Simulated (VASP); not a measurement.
# GaSb (F-43m) in VASP: notebook

The runs below take GaSb through single point, with HSE06.

Program: VASP 6.6.1. These are calculated values, not measurements. Logs are shortened: lines on timing, memory, paths and dates and some standing lists are left out, and cuts for length are marked.

## 1. The cell of the first run

Symmetry: F-43m, No. 216, cubic system. Conventional cell: a = 6.316 Å, b = 6.316 Å, c = 6.316 Å, α = 90.00°, β = 90.00°, γ = 90.00°. Ga (site symmetry -43m) has 4 Sb at 2.73 Å within 3.6 Å. Within 3.6 Å of Sb (site symmetry -43m) lie 4 Ga at 2.73 Å.

## 2. Single point, HSE06 (strain +3.0%)

POSCAR

```
GaSb
1.0
    0.0000000000      3.1578551619      3.1578551619
    3.1578551619      0.0000000000      3.1578551619
    3.1578551619      3.1578551619      0.0000000000
Ga Sb
1 1
Direct
    0.0000000000      0.0000000000      0.0000000000
    0.2500000000      0.2500000000      0.2500000000
```

INCAR.step1

```
SYSTEM = GaSb
ALGO = Normal
EDIFF = 1E-5
ENCUT = 520
GGA = PE
ISIF = 2
ISMEAR = -1
LASPH = .True.
LCHARG = .False.
LREAL = .False.
LWAVE = .True.
NBANDS = 16
NELM = 60
PREC = Accurate
SIGMA = 0.02
```

INCAR.step2

```
SYSTEM = GaSb
ALGO = Normal
EDIFF = 1E-6
ENCUT = 520
GGA = PE
HFSCREEN = 0.2079
ISIF = 2
ISMEAR = -1
ISTART = 1
LASPH = .True.
LCHARG = .False.
LHFCALC = .True.
LREAL = .False.
LWAVE = .False.
NBANDS = 16
NELM = 60
PREC = Accurate
PRECFOCK = Normal
SIGMA = 0.02
```

KPOINTS

```
k-points
0
Gamma
  6 6 6
  0 0 0
```

Potentials or basis: VASP PAW PBE potentials, release 64 (Ga_d, Sb).

The run is started by

```
$ cat potpaw_PBE.64/Ga_d/POTCAR potpaw_PBE.64/Sb/POTCAR > POTCAR
$ cp INCAR.step1 INCAR
$ mpirun -np 1 vasp_std > vasp.out
$ cp INCAR.step2 INCAR
$ mpirun -np 1 vasp_std > vasp.out
```

OUTCAR:

```text
SYSTEM = GaSb
   EDIFF = 1E-6
   ENCUT = 520
   GGA = PE
   HFSCREEN = 0.2079
   ISIF = 2
   ISMEAR = -1
   ISTART = 1
   LASPH = .True.
   LHFCALC = .True.
   LREAL = .False.
   NELM = 60
   PREC = Accurate
   PRECFOCK = Normal

 ion  position               nearest neighbor table
   1  0.000  0.000  0.000-   2 2.73   2 2.73   2 2.73   2 2.73
   2  0.250  0.250  0.250-   1 2.73   1 2.73   1 2.73   1 2.73

  LATTYP: Found a face centered cubic cell.
 ALAT       =     6.3157103238

  Lattice vectors:

 A1 = (   0.0000000000,   3.1578551619,   3.1578551619)
 A2 = (   3.1578551619,   0.0000000000,   3.1578551619)
 A3 = (   3.1578551619,   3.1578551619,   0.0000000000)

Analysis of symmetry for initial positions (statically):
=====================================================================
 Subroutine PRICEL returns:
 Original cell was already a primitive cell.

 Routine SETGRP: Setting up the symmetry group for a
 face centered cubic supercell.

 Subroutine GETGRP returns: Found 24 space group operations
 (whereof 24 operations were pure point group operations)
 out of a pool of 48 trial point group operations.

The static configuration has the point symmetry T_d .

Analysis of symmetry for dynamics (positions and initial velocities):
=====================================================================
 Subroutine PRICEL returns:
 Original cell was already a primitive cell.

 Routine SETGRP: Setting up the symmetry group for a
 face centered cubic supercell.

 Subroutine GETGRP returns: Found 24 space group operations
 (whereof 24 operations were pure point group operations)
 out of a pool of 48 trial point group operations.

The dynamic configuration has the point symmetry T_d .

 Subroutine INISYM returns: Found 24 space group operations
 (whereof 24 operations are pure point group operations),
 and found     1 'primitive' translations

----------------------------------------------------------------------------------------

                                     Primitive cell

  volume of cell :      62.9806

  direct lattice vectors                    reciprocal lattice vectors
     0.000000000  3.157855162  3.157855162    -0.158335318  0.158335318  0.158335318
     3.157855162  0.000000000  3.157855162     0.158335318 -0.158335318  0.158335318
     3.157855162  3.157855162  0.000000000     0.158335318  0.158335318 -0.158335318

  length of vectors
     4.465881598  4.465881598  4.465881598     0.274244815  0.274244815  0.274244815

  position of ions in fractional coordinates (direct lattice)
     0.000000000  0.000000000  0.000000000
     0.250000000  0.250000000  0.250000000

  ion indices of the primitive-cell ions
   primitive index   ion index
                 1           1
                 2           2

----------------------------------------------------------------------------------------

 KPOINTS: k-points

Automatic generation of k-mesh.
 Grid dimensions read from file:
 generate k-points for:    6    6    6

 Generating k-lattice:

  Cartesian coordinates                     Fractional coordinates (reciprocal lattice)
    -0.026389220  0.026389220  0.026389220     0.166666667  0.000000000  0.000000000
     0.026389220 -0.026389220  0.026389220     0.000000000  0.166666667  0.000000000
     0.026389220  0.026389220 -0.026389220     0.000000000  0.000000000  0.166666667

  Length of vectors
     0.045707469  0.045707469  0.045707469

  Shift w.r.t. Gamma in fractional coordinates (k-lattice)
     0.000000000  0.000000000  0.000000000

 Subroutine IBZKPT returns following result:
 ===========================================

 Found     16 irreducible k-points:

 Following reciprocal coordinates:
            Coordinates               Weight
  0.000000  0.000000  0.000000      1.000000
  0.166667  0.000000  0.000000      8.000000
  0.333333  0.000000  0.000000      8.000000
  0.500000  0.000000  0.000000      4.000000
  0.166667  0.166667  0.000000      6.000000
  0.333333  0.166667  0.000000     24.000000
[... 8 lines left out ...]
 -0.333333  0.333333  0.166667     24.000000
 -0.333333  0.500000  0.166667     12.000000
   k-points           NKPTS =     16   k-points in BZ     NKDIM =    216   number of bands    NBANDS=     16
   number of dos      NEDOS =    301   number of ions     NIONS =      2
   total plane-waves  NPLWV =  46656
   dimension x,y,z NGX =    36 NGY =   36 NGZ =   36
   dimension x,y,z NGXF=    72 NGYF=   72 NGZF=   72
   ions per type =               1   1
   NGX,Y,Z   is equivalent  to a cutoff of  13.40, 13.40, 13.40 a.u.
   NGXF,Y,Z  is equivalent  to a cutoff of  26.80, 26.80, 26.80 a.u.
 SYSTEM =  GaSb
   PREC   = accura    normal or accurate (medium, high low for compatibility)
   ISTART =      1    job   : 0-new  1-cont  2-samecut
   ICHARG =      0    charge: 1-file 2-atom 10-const
   ISPIN  =      1    spin polarized calculation?
   LNONCOLLINEAR =      F non collinear calculations
   LSORBIT =      F    spin-orbit coupling
   LASPH  =      T    aspherical Exc in radial PAW
   ENCUT  =  520.0 eV  38.22 Ry    6.18 a.u.   8.30  8.30  8.30*2*pi/ulx,y,z
   NELM   =     60;   NELMIN=  2; NELMDL=  0     # of ELM steps
   EDIFF  = 0.1E-05   stopping-criterion for ELM
   LREAL  =      F    real-space projection
   EDIFFG = 0.1E-04   stopping-criterion for IOM
   NSW    =      0    number of steps for IOM
   IBRION =     -1    ionic relax: 0-MD 1-quasi-New 2-CG
   NFREE  =      0    steps in history (QN), initial steepest desc. (CG)
   ISIF   =      2    stress and relaxation
   ISYM   =      3    0-nonsym 1-usesym 2-fastsym
   POTIM  = 0.5000    time-step for ionic-motion
   TEBEG  =    0.0;   TEEND  =   0.0 temperature during run
   PSTRESS=    0.0 pullay stress
   NELECT =      18.0000    total number of electrons
   NUPDOWN=      -1.0000    fix difference up-down
   EMIN   =  10.00;   EMAX   =-10.00  energy-range for DOS
   EFERMI =   0.00;   METHOD = LEGACY
   ISMEAR =    -1;   SIGMA  =   0.02  broadening in eV -4-tet -1-fermi 0-gaus
   EFERMI_NEDOS =   21; number of points for ismear=-14 and -15
   IALGO  =     38    algorithm
   IMIX   =      1    mixing-type and parameters
     AMIX     =   0.40;   BMIX     =  1.00
     AMIX_MAG =   1.60;   BMIX_MAG =  1.00
  volume/ion in A,a.u.               =      31.49       212.51
  Fermi-wavevector in a.u.,A,eV,Ry     =   1.078359  2.037803 15.821652  1.162859
  Thomas-Fermi vector in A             =   2.214296
   LORBIT       =      0    0 simple, 1 ext, 2 COOP (PROOUT), +10 PAW based schemes
   GGA     = PE    functional components
   LHFCALC =     T    Hartree Fock is set to
   PRECFOCK=normal    Normal, Fast or Accurate (Low or Medium for compatibility)
   ENCUT4O =  -1.0   cutoff for four orbital integrals eV
   NKREDX  =     1    reduce k-point grid by
   NKREDY  =     1    reduce k-point grid by
   NKREDZ  =     1    reduce k-point grid by
   AEXX    =    0.2500 exact exchange contribution
   HFSCREEN=    0.2079 screening length (either q_TF or 0.3 A-1)
   HFSCREENC=   0.2079 screening length for correlation (either q_TF or 0.3 A-1)
   ENCUTFOCK=  -1.0 apply spherical cutoff to Coloumb kernel
   IVDW    =     0    specifies the selected vdW correction
   LEPSILON=     F    determine dielectric tensor
   LRPA    =     F    only Hartree local field effects (RPA)
 non-spin polarized calculation
  energy-cutoff  :      520.00
  volume of cell :       62.98
 maximum number of plane-waves:      1714
 NGX is ok and might be reduce to    36

 number of electron      18.0000007 magnetization

 Free energy of the ion-electron system (eV)
  ---------------------------------------------------
  ext. energy  EPLUGINS =         0.00000000
  ---------------------------------------------------
  free energy    TOTEN  =        -8.84471837 eV

  energy without entropy =       -8.84447043  energy(sigma->0) =       -8.84459440

 E-fermi :   3.6154     XC(G=0):  -7.2579

 val. band max:        3.5652961575   @ k =   0.0000   0.0000   0.0000
 cond. band min:       3.6399070763   @ k =   0.0000   0.0000   0.0000
 fundamental gap:      0.0746109188
 Fermi energy:         3.6153723960

 k-point     1 :       0.0000    0.0000    0.0000
  band No.  band energies     occupation
      1     -13.9830      2.00000
      2     -13.9830      2.00000
      3     -13.9830      2.00000
      4     -13.9440      2.00000
      5     -13.9440      2.00000
      6      -8.3329      2.00000
[... 8 lines left out ...]
     15      12.7988      0.00000
     16      12.7988      0.00000

 k-point     2 :       0.1667    0.0000    0.0000
  band No.  band energies     occupation
      1     -13.9859      2.00000
      2     -13.9811      2.00000
      3     -13.9811      2.00000
      4     -13.9442      2.00000
      5     -13.9442      2.00000
      6      -8.0572      2.00000
[... 8 lines left out ...]
     15      11.8873      0.00000
     16      11.8873      0.00000

 k-point     3 :       0.3333    0.0000    0.0000
  band No.  band energies     occupation
      1     -13.9918      2.00000
      2     -13.9776      2.00000
      3     -13.9776      2.00000
      4     -13.9442      2.00000
      5     -13.9442      2.00000
      6      -7.3309      2.00000
[... 8 lines left out ...]
     15      12.3646      0.00000
     16      12.3646      0.00000

 k-point     4 :       0.5000    0.0000    0.0000
  band No.  band energies     occupation
      1     -13.9947      2.00000
      2     -13.9760      2.00000
      3     -13.9760      2.00000
      4     -13.9441      2.00000
      5     -13.9441      2.00000
      6      -6.7791      2.00000
[... 8 lines left out ...]
     15      14.1382      0.00000
     16      14.1697      0.00000
[... 172 lines left out ...]
 k-point    14 :       0.5000    0.3333    0.1667
  band No.  band energies     occupation
      1     -13.9983      2.00000
      2     -13.9737      2.00000
      3     -13.9719      2.00000
      4     -13.9471      2.00000
      5     -13.9431      2.00000
      6      -6.7110      2.00000
[... 8 lines left out ...]
     15      13.2282      0.00000
     16      15.1155      0.00000

 k-point    15 :      -0.3333    0.3333    0.1667
  band No.  band energies     occupation
      1     -13.9997      2.00000
      2     -13.9732      2.00000
      3     -13.9702      2.00000
      4     -13.9467      2.00000
      5     -13.9437      2.00000
      6      -6.2265      2.00000
[... 8 lines left out ...]
     15      14.5977      0.00000
     16      14.7596      0.00000

 k-point    16 :      -0.3333    0.5000    0.1667
  band No.  band energies     occupation
      1     -14.0026      2.00000
      2     -13.9711      2.00000
      3     -13.9681      2.00000
      4     -13.9485      2.00000
      5     -13.9428      2.00000
      6      -5.9710      2.00000
[... 8 lines left out ...]
     15      14.1406      0.00000
     16      15.4954      0.00000

------------------------ aborting loop because EDIFF is reached ----------------------------------------

  FORCE on cell =-STRESS in cart. coord.  units (eV):
  Direction    XX          YY          ZZ          XY          YZ          ZX
  --------------------------------------------------------------------------------------
  -------------------------------------------------------------------------------------
  Total       -1.6135785     -1.6135785     -1.6135785     -0.0000000      0.0000000     -0.0000000
  in kB      -41.0481945    -41.0481945    -41.0481945     -0.0000000      0.0000000     -0.0000000
  external PRESSURE =     -41.0481945 kB  Pullay stress =       0.0000000 kB

 VOLUME and BASIS-vectors are now :
 -----------------------------------------------------------------------------
  energy-cutoff  :      520.00
  volume of cell :       62.98
      direct lattice vectors                 reciprocal lattice vectors
     0.000000000  3.157855162  3.157855162    -0.158335318  0.158335318  0.158335318
     3.157855162  0.000000000  3.157855162     0.158335318 -0.158335318  0.158335318
     3.157855162  3.157855162  0.000000000     0.158335318  0.158335318 -0.158335318

 POSITION                                       TOTAL-FORCE (eV/Angst)
 -----------------------------------------------------------------------------------
      0.00000      0.00000      0.00000         0.000000      0.000000     -0.000000
      1.57893      1.57893      1.57893        -0.000000     -0.000000      0.000000
 -----------------------------------------------------------------------------------
    total drift:                                0.000028     -0.000007      0.000005

  FREE ENERGIE OF THE ION-ELECTRON SYSTEM (eV)
  ---------------------------------------------------
  free  energy   TOTEN  =        -8.8447183675 eV

  energy  without entropy=       -8.8444704275  energy(sigma->0) =       -8.84459440
```

Wall time 77 min (1 thread of Intel Xeon Platinum 8259CL at 2.50GHz (Skylake/Cascade Lake), shared host); peak memory 0.35 GiB.

What came out:

| Quantity | Value |
| --- | --- |
| Free energy | -8.8447 eV |
| Pressure | -4.1 GPa |
| Band gap on the k mesh | 0.07 eV |

Levels at points of the mesh, in eV from the valence-band top:
| k point | band 6 | band 7 | band 8 | band 9 | band 10 | band 11 | band 12 | band 13 |
| --- | --- | --- | --- | --- | --- | --- | --- | --- |
| (0.00, 0.00, 0.00) | -11.90 | 0.00 | 0.00 | 0.00 | 0.07 | 3.48 | 3.48 | 3.48 |
| (0.50, 0.00, 0.00) | -10.34 | -6.43 | -1.09 | -1.09 | 0.82 | 4.45 | 4.45 | 7.30 |
| (0.50, 0.50, 0.00) | -9.56 | -6.94 | -2.45 | -2.45 | 1.55 | 1.97 | 9.23 | 9.23 |

Caveat: the cell differs from its parent crystal (strain +3.0%); the cell stands under tension; the PAW data sets were made with another functional, which shifts forces and pressure a little; spin-orbit coupling is left out, which moves the levels of the heavy elements.

## 3. Single point, HSE06 (strain -4.0%)

POSCAR

```
GaSb
1.0
    0.0000000000      2.9432436460      2.9432436460
    2.9432436460      0.0000000000      2.9432436460
    2.9432436460      2.9432436460      0.0000000000
Ga Sb
1 1
Direct
    0.0000000000      0.0000000000      0.0000000000
    0.2500000000      0.2500000000      0.2500000000
```

INCAR.step1

```
PREC = Accurate
ENCUT = 520
EDIFF = 1E-5
ISMEAR = 0
SIGMA = 0.01
LREAL = F
LASPH = T
NELM = 100
ALGO = Normal
ISIF = 2
LWAVE = T
LCHARG = F
NBANDS = 16
GGA = PE
```

INCAR.step2

```
PREC = Accurate
ENCUT = 520
EDIFF = 1E-6
ISMEAR = 0
SIGMA = 0.01
LREAL = F
LASPH = T
NELM = 100
ALGO = Normal
ISIF = 2
LWAVE = F
LCHARG = F
GGA = PE
LHFCALC = T
HFSCREEN = 0.2079
PRECFOCK = Normal
NBANDS = 16
ISTART = 1
```

KPOINTS

```
regular mesh
0
Gamma
  6 6 6
```

Potentials or basis: VASP PAW PBE potentials, release 64 (Ga_d, Sb).

The run is started by

```
$ cat potpaw_PBE.64/Ga_d/POTCAR potpaw_PBE.64/Sb/POTCAR > POTCAR
$ cp INCAR.step1 INCAR
$ mpirun -np 1 vasp_std > vasp.out
$ cp INCAR.step2 INCAR
$ mpirun -np 1 vasp_std > vasp.out
```

It took 1.9 h on 1 thread of Oxide Virtual Turin-like, shared host; peak memory 0.28 GiB.

Results (log left out):

- Free energy: -8.7771 eV
- Pressure: 8.4 GPa
- Band gap on the k mesh: 1.34 eV (least direct gap 1.83 eV)

Levels at points of the mesh, in eV from the valence-band top:
| k point | band 5 | band 6 | band 7 | band 8 | band 9 | band 10 | band 11 | band 12 | band 13 | band 14 |
| --- | --- | --- | --- | --- | --- | --- | --- | --- | --- | --- |
| (0.00, 0.00, 0.00) | -17.81 | -13.48 | 0.00 | 0.00 | 0.00 | 1.83 | 3.44 | 3.44 | 3.44 | 6.79 |
| (0.50, 0.00, 0.00) | -17.81 | -11.35 | -7.59 | -1.45 | -1.45 | 1.38 | 4.46 | 4.46 | 7.22 | 11.14 |
| (0.50, 0.50, 0.00) | -17.80 | -10.23 | -8.00 | -3.26 | -3.26 | 1.34 | 1.58 | 10.73 | 10.73 | 12.36 |

Caveat: the cell differs from its parent crystal (strain -4.0%); the cell stands under pressure; the PAW data sets were made with another functional, which shifts forces and pressure a little; spin-orbit coupling is left out, which moves the levels of the heavy elements. A k mesh can miss the band edges.

(Part 1 of 2 ends here.)
